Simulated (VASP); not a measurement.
# Cr (I4_1/amd) in VASP: relaxation of cell and atoms with PBE

Aim: the relaxation of cell and atoms of Cr with PBE.

Everything below comes from runs of VASP 6.6.1. Logs are shortened: lines on timing, memory, paths and dates and some standing lists are left out, and cuts for length are marked.

## 1. The cell of the first run

Symmetry: I4_1/amd, No. 141, tetragonal system. Conventional cell: a = 4.492 Å, b = 4.492 Å, c = 2.448 Å, α = 90.00°, β = 90.00°, γ = 90.00°. Within 3.1 Å of Cr (site symmetry -4m2) lie 10 Cr at 2.33 to 2.90 Å.

## 2. Relaxation of cell and atoms, PBE

File INCAR:

```
ALGO     = Fast           # electronic algorithm
EDIFF    = 1E-6           # SCF threshold, eV
EDIFFG   = -0.01          # ionic threshold
ENCUT    = 600            # plane-wave cutoff, eV
GGA      = PE             # functional
IBRION   = 2              # ionic algorithm
ISIF     = 3              # what is computed and relaxed
ISMEAR   = 0              # smearing method
LASPH    = True           # aspherical terms in the spheres
LCHARG   = False          # write CHGCAR
LREAL    = False          # projectors in reciprocal space
LWAVE    = False          # write WAVECAR
NELM     = 100            # most SCF steps
NSW      = 100            # ionic steps
PREC     = Accurate       # precision mode
SIGMA    = 0.1            # smearing width, eV
```

File KPOINTS:

```
k-points
0
Gamma
  26 26 26
```

File POSCAR:

```
Cr
1.0
   -2.2461480778      2.2461480778      1.2241579814
    2.2461480778     -2.2461480778      1.2241579814
    2.2461480778      2.2461480778     -1.2241579814
Cr
2
Direct
    0.0000000000      0.0000000000      0.0000000000
    0.7500000000      0.2500000000      0.5000000000
```

Potentials or basis: VASP PAW PBE potentials, release 64 (Cr_pv).

Run with:

```console
> cat potpaw_PBE.64/Cr_pv/POTCAR > POTCAR
> mpirun -np 1 vasp_std > vasp.out
```

OUTCAR:

```text
EDIFF = 1E-6
   EDIFFG = -0.01
   ENCUT = 600
   GGA = PE
   IBRION = 2
   ISIF = 3
   ISMEAR = 0
   LASPH = True
   LREAL = False
   NELM = 100
   NSW = 100
   PREC = Accurate

 ion  position               nearest neighbor table
   1  0.000  0.000  0.000-   2 2.33   2 2.33   2 2.33   2 2.33   2 2.90   2 2.90   2 2.90   2 2.90

   2  0.750  0.250  0.500-   1 2.33   1 2.33   1 2.33   1 2.33   1 2.90   1 2.90   1 2.90   1 2.90

  LATTYP: Found a body centered tetragonal cell.
 ALAT       =     4.4922961556
 C/A-ratio  =     0.5450032407

  Lattice vectors:

 A1 = (  -2.2461480778,   2.2461480778,   1.2241579814)
 A2 = (   2.2461480778,  -2.2461480778,   1.2241579814)
 A3 = (   2.2461480778,   2.2461480778,  -1.2241579814)

Analysis of symmetry for initial positions (statically):
=====================================================================
 Subroutine PRICEL returns:
 Original cell was already a primitive cell.

 Routine SETGRP: Setting up the symmetry group for a
 body centered tetragonal supercell.

 Subroutine GETGRP returns: Found 16 space group operations
 (whereof  8 operations were pure point group operations)
 out of a pool of 16 trial point group operations.

The static configuration has the point symmetry D_2d.
 The point group associated with its full space group is D_4h.

Analysis of symmetry for dynamics (positions and initial velocities):
=====================================================================
 Subroutine PRICEL returns:
 Original cell was already a primitive cell.

 Routine SETGRP: Setting up the symmetry group for a
 body centered tetragonal supercell.

 Subroutine GETGRP returns: Found 16 space group operations
 (whereof  8 operations were pure point group operations)
 out of a pool of 16 trial point group operations.

The dynamic configuration has the point symmetry D_2d.
 The point group associated with its full space group is D_4h.

 Subroutine INISYM returns: Found 16 space group operations
 (whereof  8 operations are pure point group operations),
 and found     1 'primitive' translations

----------------------------------------------------------------------------------------

                                     Primitive cell

  volume of cell :      24.7044

  direct lattice vectors                    reciprocal lattice vectors
    -2.246148078  2.246148078  1.224157981     0.000000000  0.222603311  0.408444014
     2.246148078 -2.246148078  1.224157981     0.222603311  0.000000000  0.408444014
     2.246148078  2.246148078 -1.224157981     0.222603311  0.222603311  0.000000000

  length of vectors
     3.404251039  3.404251039  3.404251039     0.465165290  0.465165290  0.314808622
[... 110 lines left out ...]
   LEPSILON=     F    determine dielectric tensor
   LRPA    =     F    only Hartree local field effects (RPA)
 conjugate gradient relaxation of ions
 non-spin polarized calculation
 RMM-DIIS sequential band-by-band and
 Gauss-broadening in eV      SIGMA  =   0.10
  energy-cutoff  :      600.00
  volume of cell :       24.70
 maximum number of plane-waves:       841
   NGX = 13   NGY = 13   NGZ = 13

--------------------------------------- Ionic step        1  -------------------------------------------

 number of electron      23.9999995 magnetization

 Free energy of the ion-electron system (eV)
  ---------------------------------------------------
  ext. energy  EPLUGINS =         0.00000000
  ---------------------------------------------------
  free energy    TOTEN  =       -17.58313890 eV

  energy without entropy =      -17.56939304  energy(sigma->0) =      -17.57626597

------------------------ aborting loop because EDIFF is reached ----------------------------------------

  FORCE on cell =-STRESS in cart. coord.  units (eV):
  Direction    XX          YY          ZZ          XY          YZ          ZX
  --------------------------------------------------------------------------------------
  -------------------------------------------------------------------------------------
  Total        0.0557114      0.0557114     -0.0985016      0.0000000      0.0000000      0.0000000
  in kB        3.6131036      3.6131036     -6.3882153      0.0000000      0.0000000      0.0000000
  external PRESSURE =       0.2793306 kB  Pullay stress =       0.0000000 kB
[... 89 lines left out ...]
  FREE ENERGIE OF THE ION-ELECTRON SYSTEM (eV)
  ---------------------------------------------------
  free  energy   TOTEN  =       -17.5833238910 eV

  energy  without entropy=      -17.5696452023  energy(sigma->0) =      -17.57648455

[... ionic steps 4 to 7 ...]

--------------------------------------- Ionic step        8  -------------------------------------------

 number of electron      23.9999996 magnetization

------------------------ aborting loop because EDIFF is reached ----------------------------------------
[... 67 lines left out ...]
--------------------------------------- Ionic step       10  -------------------------------------------

 number of electron      23.9999996 magnetization

 Free energy of the ion-electron system (eV)
  ---------------------------------------------------
  ext. energy  EPLUGINS =         0.00000000
  ---------------------------------------------------
  free energy    TOTEN  =       -17.58349775 eV

  energy without entropy =      -17.56992786  energy(sigma->0) =      -17.57671281

 E-fermi :  10.2125     XC(G=0): -13.2121

 val. band max:       10.2122817776   @ k =  -0.4231   0.1923   0.1154
 cond. band min:      10.2126460055   @ k =   0.3462   0.1923   0.0385
 fundamental gap:      0.0003642280
 Fermi energy:        10.2125011590

 k-point     1 :       0.0000    0.0000    0.0000
  band No.  band energies     occupation
      1     -33.2110      2.00000
      2     -33.2110      2.00000
      3     -32.4132      2.00000
      4     -32.4019      2.00000
      5     -32.3364      2.00000
      6     -32.3364      2.00000
[... 433 lines left out ...]
      3     -33.0726      2.00000
      4     -32.7753      2.00000
      5     -32.5244      2.00000
      6     -32.2922      2.00000
[... 8 lines left out ...]
     15      11.8241      0.00000
     16      12.7479      0.00000

 [... further k-points ...]

------------------------ aborting loop because EDIFF is reached ----------------------------------------

  FORCE on cell =-STRESS in cart. coord.  units (eV):
  Direction    XX          YY          ZZ          XY          YZ          ZX
  --------------------------------------------------------------------------------------
  -------------------------------------------------------------------------------------
  Total        0.0148808      0.0148808     -0.0121285      0.0000000      0.0000000      0.0000000
  in kB        0.9678211      0.9678211     -0.7888125      0.0000000      0.0000000      0.0000000
  external PRESSURE =       0.3822765 kB  Pullay stress =       0.0000000 kB
[... 17 lines left out ...]
  FREE ENERGIE OF THE ION-ELECTRON SYSTEM (eV)
  ---------------------------------------------------
  free  energy   TOTEN  =       -17.5834977457 eV

  energy  without entropy=      -17.5699278649  energy(sigma->0) =      -17.57671281

 reached required accuracy - stopping structural energy minimisation
```

CONTCAR:

```text
Cr
   1.00000000000000
    -2.2476813352442058    2.2476813352442058    1.2190266033935517
     2.2476813352442058   -2.2476813352442058    1.2190266033935517
     2.2476813352442058    2.2476813352442058   -1.2190266033935517
  Cr
     2
Direct
     1.0000000000000000    0.0000000000000000    0.0000000000000000
     0.7500000000000000    0.2500000000000000    0.5000000000000000

  0.00000000E+00  0.00000000E+00  0.00000000E+00
  0.00000000E+00  0.00000000E+00  0.00000000E+00
```

Run time: 83 min. Hardware: 1 thread of Oxide Virtual Turin-like, shared host; peak memory 0.61 GiB.

Results:

| Property | Result |
| --- | --- |
| Free energy | -17.5835 eV |
| Relaxed volume | 12.32 Å³/atom |
| Relaxed cell | a = 3.404 Å, b = 3.404 Å, c = 3.404 Å, α = 97.37°, β = 97.37°, γ = 138.04° |
| Space group after relaxing (to 0.1 Å) | I4_1/amd (No. 141) |
| Energy gained by relaxing | 0.2 meV/atom |
| Ionic steps | 10 |
| Pressure after relaxing | 0.0 GPa |
| Band gap on the k mesh | zero (bands 12 and 13 overlap by 1.86 eV) |

Stress tensor (GPa, compression positive):
```
 0.10  0.00  0.00
 0.00  0.10  0.00
 0.00  0.00 -0.08
```

Step by step:
```tsv
step	energy change (eV)	largest force (eV/Å)	pressure (GPa)	volume (Å³)
1	0.0000	0.0000	0.03	24.70
2	-0.0002	0.0000	-0.65	24.71
3	-0.0002	0.0000	-0.57	24.71
4	-0.0002	0.0000	-0.60	24.71
5	-0.0002	0.0000	-0.57	24.71
6	-0.0003	0.0000	0.43	24.61
7	-0.0003	0.0000	-0.17	24.64
8	-0.0003	0.0000	0.11	24.63
9	-0.0003	0.0000	0.01	24.63
10	-0.0004	0.0000	0.04	24.63
```

Final structure:
```yaml
crystal:
  lattice:
    - [-2.24768, 2.24768, 1.21903]
    - [2.24768, -2.24768, 1.21903]
    - [2.24768, 2.24768, -1.21903]
  atoms:
    - { symbol: Cr, position: [0.00000, 0.00000, 0.00000] }
    - { symbol: Cr, position: [0.75000, 0.25000, 0.50000] }
```

Levels at points of the mesh, in eV from the Fermi level:
| k point | band 9 | band 10 | band 11 | band 12 | band 13 | band 14 | band 15 | band 16 |
| --- | --- | --- | --- | --- | --- | --- | --- | --- |
| (0.00, 0.00, 0.00) | -2.78 | -2.34 | -1.74 | 1.05 | 1.05 | 1.09 | 1.09 | 2.52 |
| (0.50, 0.00, 0.00) | -2.54 | -1.79 | -0.36 | -0.20 | 0.09 | 1.19 | 2.04 | 2.08 |
| (0.50, 0.50, 0.00) | -2.22 | -2.22 | -1.07 | -1.07 | 0.67 | 0.67 | 1.71 | 1.71 |
| (0.50, 0.50, 0.50) | -1.70 | -1.70 | -0.42 | -0.42 | 0.58 | 0.58 | 1.31 | 1.31 |

Caveat: the run has no spin polarisation.
